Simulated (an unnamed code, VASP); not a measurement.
**Two plane-wave programs on NaCl**

```
Na Cl
1.0
     0.00000    3.05829    2.60521
     3.05829    0.00000    2.60521
     3.05829    3.05829    0.00000
Na Cl
1 1
Direct
  0.00000 0.00000 0.00000
  0.50000 0.50000 0.50000
```

Change from the starting cell: strain +0.080 along x and y, -0.080 along z, atoms carried along.

Alike in both runs: task single point; functional PBEsol; k mesh 8 × 8 × 8; occupations gaussian, width 0.05 eV; no spin polarisation.

```csv
,VASP,unnamed code
version,VASP 6.6.1,unnamed code
potentials or method,"VASP PAW PBE potentials, release 64 (Na_pv, Cl)","scalar-relativistic, plane waves, PAW"
plane-wave cutoff (eV),520,420
valence electrons in the cell,14,16
```

|  | VASP | unnamed code | unnamed code less VASP |
| --- | --- | --- | --- |
| gap on the k mesh at the Fermi level (eV) | 4.63 | 4.64 | +0.004 |
| least direct gap on the mesh (eV) | 4.63 | 4.64 | +0.004 |
| pressure (GPa) | -0.7 | -0.7 | -0.02 |
| traceless stress, the component that is largest in VASP (GPa) | 3.99 | 3.91 | -0.080 |

VASP's potentials were made for PBE, not for PBEsol. VASP's potentials hold 14 valence electrons a cell and the unnamed code's 16, so a difference there can come from the potentials and not from the codes.

Time and hardware:

- unnamed code: 2.2 s of wall time on 1 thread (processor not recorded), started by `dft run input.yaml --threads 1 --pin off --max-ram 1228MiB --backend cpu --events-out ev --progress --plain --runs-dir out`.

Each run was timed once on a shared host, so it is rough. A time includes anything else that the run computed. The unnamed code was a development build.
